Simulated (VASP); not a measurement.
Runs of VASP 6.6.1 on LuSc. The structure is that of space group Fm-3m (No. 225), or close to it. The cells are those of the table. The cell was generated, and may not be a known phase.

```tsv
task	cell	gap on the mesh (eV)	pressure (GPa)	relaxed volume (Å³/atom)
single point	a = 4.367 Å, angles 60.0°, 2 atoms	none	-0.1	-
single point	a = 4.332 Å, angles 60.0°, 2 atoms	none	0.7	-
relaxation of cell and atoms	relaxed from a = 4.164 Å, angles 60.0°, 2 atoms	none	0.2	29.12
relaxation of cell and atoms	relaxed from a = 4.050 Å, angles 60.0°, 2 atoms	none	0.1	(a)
```

Alike in all rows: level PBE; potentials or basis VASP PAW PBE potentials, release 64 (Lu, Sc_sv); no spin polarisation; k mesh 6 × 6 × 6; cutoff (eV) 600; smearing gaussian 0.2 eV.

Q: Fill in the values left out.

A: (a) 29.16.

Caveats: spin-orbit coupling is left out, which moves the levels of the heavy elements; the volume moved by over 15 % at a fixed basis, so the end points are rough (at least some runs).

A k mesh can miss the band edges, and the runs leave out spin-orbit coupling on Lu.

A gap of «none» marks levels without a gap at the run's occupations.

Wall time of the runs with 2 atoms in the input: PBE single point (2 runs), 43 to 53 s each; PBE cell relaxation (2 runs), 35 to 65 s each. They ran on one MPI rank of Intel Xeon (Emerald Rapids) or Intel Xeon 8481C. Launch command: `mpirun -np 1 vasp_std > vasp.out`. Each time covers all that its run computed. The hosts were shared with other jobs.
